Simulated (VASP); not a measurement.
Write the native input for VASP 6.6.1 that does the following.

```
Task                   : single point
Functional             : PBE
Potentials or basis    : VASP PAW PBE potentials, release 64 (Ni)
Cutoff                 : 520 eV
k mesh                 : 19 × 19 × 19
Occupations            : fermi-dirac, width 0.08 eV
Spin                   : collinear spin, ferromagnetic start
Starting moments       : [1.0] μB
Dipole correction      : no
Further INCAR settings : ALGO = Normal; EDIFF = 1e-07; NBANDS = 15
```

The structure of Ni lies in POSCAR:

```
Ni
1.0
    0.0000000000      1.7601293701      1.7601293701
    1.7601293701      0.0000000000      1.7601293701
    1.7601293701      1.7601293701      0.0000000000
Ni
1
Direct
    0.0000000000      0.0000000000      0.0000000000
```

One way to write it, as run:

INCAR

```
PREC     = Accurate       # precision mode
ENCUT    = 520            # plane-wave cutoff, eV
EDIFF    = 1E-7           # SCF threshold, eV
ISMEAR   = -1             # smearing method
SIGMA    = 0.08           # smearing width, eV
LREAL    = False          # projectors in reciprocal space
LASPH    = True           # aspherical terms in the spheres
NELM     = 150            # most SCF steps
ALGO     = Normal         # electronic algorithm
ISIF     = 2              # what is computed and relaxed
LWAVE    = False          # write WAVECAR
LCHARG   = False          # write CHGCAR
ISPIN    = 2              # spin polarisation
MAGMOM   = 1              # initial moments
LORBIT   = 11             # projections on sites
LMAXMIX  = 4              # l up to which the mixer works
GGA      = PE             # functional
NBANDS   = 15             # bands
```

KPOINTS

```
regular mesh
0
Gamma
  19 19 19
```

Potentials or basis: VASP PAW PBE potentials, release 64 (Ni).

Launch:

```console
$ cat potpaw_PBE.64/Ni/POTCAR > POTCAR
$ mpirun -np 1 vasp_std > vasp.out
```

It gave:

- Pressure: -0.1 GPa
- Net moment: 0.62 μB per cell
- Site moments: Ni +0.63 μB
- Valence electrons inside the program's atomic spheres: Ni 9.31

It took 75 s on 1 thread of Intel(R) Xeon(R) Platinum 8488C (Sapphire Rapids) (shared host), peak memory 0.17 GiB.
